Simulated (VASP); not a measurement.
A run of VASP 6.6.1 is set up as follows.

Contents of INCAR:

```
SYSTEM = C
PREC = Accurate
ENCUT = 520
EDIFF = 1E-6
ISMEAR = 0
SIGMA = 0.05
LREAL = Auto
LASPH = .TRUE.
NELM = 60
ALGO = Normal
ISIF = 2
LWAVE = .FALSE.
LCHARG = .TRUE.
GGA = PE
LELF = .TRUE.
LVHAR = .TRUE.
NBANDS = 43
```

Contents of KPOINTS:

```
regular mesh
0
G
  6 6 6
  0 0 0
```

The input POSCAR:

```
C
1.0
    3.5715485858      0.0000000000     -3.5715485858
    0.0000000000      3.5715485858     -3.5715485858
    3.5715485858      3.5715485858      0.0000000000
C
15
Direct
    0.2500000000      0.2500000000      0.2500000000
    0.2500000000      0.7500000000      0.7500000000
    0.2500000000      0.7500000000      0.2500000000
    0.7500000000      0.2500000000      0.7500000000
    0.7500000000      0.2500000000      0.2500000000
    0.7500000000      0.7500000000      0.7500000000
    0.7500000000      0.7500000000      0.2500000000
    0.1250000000      0.1250000000      0.1250000000
    0.1250000000      0.1250000000      0.6250000000
    0.1250000000      0.6250000000      0.1250000000
    0.2450209642      0.6250000000      0.5649895179
    0.6250000000      0.1250000000      0.1250000000
    0.6250000000      0.1250000000      0.6250000000
    0.6250000000      0.6250000000      0.1250000000
    0.6250000000      0.6250000000      0.6250000000
```

Potentials or basis: VASP PAW PBE potentials, release 64 (C).

Launch:

```console
$ cat potpaw_PBE.64/C/POTCAR > POTCAR
$ mpirun -np 1 vasp_std > vasp.out
```

(1) Predict the largest force.

(2) Predict the pressure.

(3) Estimate the band gap on the k mesh.

Results:

(1) 9.378 eV/Å.

(2) 3.1 GPa.

(3) zero (bands 30 and 31 overlap by 1.33 eV).

Caveat: the cell differs from its parent crystal (atoms taken out, atom 11 moved 0.000 of the way to it and -0.525 Å across, host rigid).

Cost: the PBE single point behind this (15 atoms in its input) needed 5.3 min of wall time on one MPI rank of Intel Xeon 6975P-C (Granite Rapids). The machine was shared with other jobs, which can slow a run.
